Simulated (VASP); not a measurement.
Wanted: the native input for a VASP 6.6.1 run.

```yaml
Task: single point
Functional: PBE
Potentials_or_basis: VASP PAW PBE potentials, release 64 (Cr_pv)
Cutoff: 500 eV
k_mesh: 10 × 10 × 10
Occupations: gaussian, width 0.1 eV
Spin: no spin polarisation
Dipole_correction: no
Further_INCAR_settings: ALGO = Normal; EDIFF = 1e-06; NBANDS = 12
```

The structure of Cr lies in POSCAR:

```
Cr
1.0
   -1.4248462205      1.4248462205      1.4248462205
    1.4248462205     -1.4248462205      1.4248462205
    1.4248462205      1.4248462205     -1.4248462205
Cr
1
Direct
    0.0000000000      0.0000000000      0.0000000000
```

These files were run (other wordings do the same):

INCAR

```
PREC = Accurate ; ENCUT = 500
EDIFF = 1E-6 ; ISMEAR = 0
SIGMA = 0.1 ; LREAL = False
LASPH = True ; NELM = 120
ALGO = Normal ; ISIF = 2
LWAVE = False ; LCHARG = True
GGA = PE ; LELF = True
LVHAR = True ; NBANDS = 12
GGA_COMPAT = False
```

KPOINTS

```
regular mesh
0
Gamma
  10 10 10
```

Potentials or basis: VASP PAW PBE potentials, release 64 (Cr_pv).

The run is started by

```console
$ cat potpaw_PBE.64/Cr_pv/POTCAR > POTCAR
$ mpirun -np 1 vasp_std > vasp.out
```

It gave:

| Property | Result |
| --- | --- |
| Pressure | -0.7 GPa |
| Band gap on the k mesh | zero (bands 6 and 7 overlap by 3.34 eV) |

Caveat: an empty level that is flat over the whole mesh can mark a ghost state of the potentials, or a narrow d or f band; the run has no spin polarisation.

Wall time 8.2 s on 1 thread of Intel Xeon 8481C (shared host), peak memory 0.12 GiB.
